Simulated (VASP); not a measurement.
Set up this calculation in VASP 6.6.1, as the native input.

```
Task                   : single point
Functional             : r2SCAN
Potentials or basis    : VASP PAW PBE potentials, release 64 (Mn_pv, Hg)
Cutoff                 : 520 eV
k mesh                 : 4 × 3 × 4, shifted
Occupations            : fermi-dirac, width 0.1 eV
Spin                   : no spin polarisation
Dipole correction      : no
Further INCAR settings : ALGO = Normal; EDIFF = 1e-06; NBANDS = 60
```

Crystal: MnHg.

```xyz
8
Lattice="3.2935 -0.0288 -3.3357 -0.0501 6.6619 0.0075 3.3686 -0.0213 3.4107" Properties=species:S:1:pos:R:3 pbc="T T T"
Mn    1.8940    1.4842    1.7691
Mn    4.7002    5.1326   -1.7681
Mn    1.7269    1.8774   -1.7190
Mn    1.6020    4.7930   -1.4040
Hg    3.3569    6.6103    3.2408
Hg    3.0303    3.1037   -3.0514
Hg    3.4964    6.6263    0.1994
Hg    3.1205    2.8752    0.1288
```

The input as run:

POSCAR

```
MnHg
1.0
    3.2935480000     -0.0287860000     -3.3356630000
   -0.0500520000      6.6618530000      0.0075210000
    3.3686310000     -0.0212660000      3.4107460000
Mn Hg
4 4
Direct
    0.0242320000      0.2246280000      0.5418940000
    0.9852810000      0.7761140000      0.4434970000
    0.5223120000      0.2840890000      0.0062010000
    0.4599340000      0.7215680000      0.0365890000
    0.0323880000      0.9955320000      0.9796560000
    0.9215210000      0.4698900000      0.0055620000
    0.5095500000      0.9986410000      0.5545830000
    0.4581580000      0.4351130000      0.4848670000
```

INCAR.step1

```
PREC = Accurate
ENCUT = 520
ISMEAR = -1
SIGMA = 0.1
LREAL = False
LASPH = True
NELM = 100
NBANDS = 60
GGA = PE
ALGO = Normal
EDIFF = 1E-4
LWAVE = True
LCHARG = False
```

INCAR.step2

```
PREC = Accurate
ENCUT = 520
EDIFF = 1E-6
ISMEAR = -1
SIGMA = 0.1
LREAL = False
LASPH = True
NELM = 100
ALGO = Normal
ISIF = 2
LWAVE = False
LCHARG = False
METAGGA = R2SCAN
LMIXTAU = True
NBANDS = 60
ISTART = 1
```

KPOINTS

```
Automatic mesh
0
Gamma
  4 3 4
  0.5 0.5 0
```

Potentials or basis: VASP PAW PBE potentials, release 64 (Mn_pv, Hg).

Run with:

```sh
$ cat potpaw_PBE.64/Mn_pv/POTCAR potpaw_PBE.64/Hg/POTCAR > POTCAR
$ cp INCAR.step1 INCAR
$ mpirun -np 1 vasp_std > vasp.out
$ cp INCAR.step2 INCAR
$ mpirun -np 1 vasp_std > vasp.out
```

Results of the run:

- Pressure: -8.6 GPa
- Largest force: 5.546 eV/Å
- Band gap on the k mesh: zero (bands 50 and 51 overlap by 0.17 eV)

Caveat: the cell stands under tension; the PAW data sets were made with another functional, which shifts forces and pressure a little; spin-orbit coupling is left out, which moves the levels of the heavy elements; the run has no spin polarisation.

Run time: 16 min on 1 thread of Intel(R) Xeon(R) Platinum 8375C CPU @ 2.90GHz (Ice Lake), with other jobs on the host, peak memory 0.36 GiB.
